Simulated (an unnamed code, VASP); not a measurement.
One calculation of Ru, two programs

```
Ru
1.0
     0.00000    2.70714    2.70714
     2.70714    0.00000    2.70714
     2.70714    2.70714    0.00000
Ru
2
Direct
  0.12500 0.12500 0.12500
  0.87500 0.87500 0.87500
```

Alike in both runs: functional r2SCAN; k mesh 10 × 10 × 10; occupations fermi-dirac, width 0.1 eV; no spin polarisation.

The unnamed code relaxed the structure, and its values are those at the end. VASP's run is a single point on that final structure, the one shown.

|  | VASP | unnamed code |
| --- | --- | --- |
| version | VASP 6.6.1 | unnamed code |
| potentials or method | VASP PAW PBE potentials, release 64 (Ru_pv) | plane waves (500 eV) with PAW, scalar-relativistic |
| plane-wave cutoff (eV) | 520 | 500 |
| valence electrons in the cell | 28 | 32 |

VASP gave:

| Item | Value |
| --- | --- |
| pressure (GPa) | 0.8 |

Question: What did the unnamed code give for the same quantities?

Answer: Pressure (GPa): 0.0.

VASP's potentials were made for PBE, not for r2SCAN. The functional is the same, so the differences come from potentials, cutoffs and numerics. VASP's potentials hold 28 valence electrons a cell and the unnamed code's 32, so a difference there can come from the potentials and not from the codes.

Run times:

- unnamed code: 31 s of wall time on 1 thread of an Intel Xeon Platinum 8259CL (Skylake/Cascade Lake), started by `dft run input.yaml --threads 1 --pin off --max-ram 3584MiB --backend cpu --events-out ev --progress --plain --runs-dir out`.

Each run was timed once on a host shared with other jobs, which can slow it. The unnamed code's time covers its whole relaxation, of 5 steps. The unnamed code was a development build.
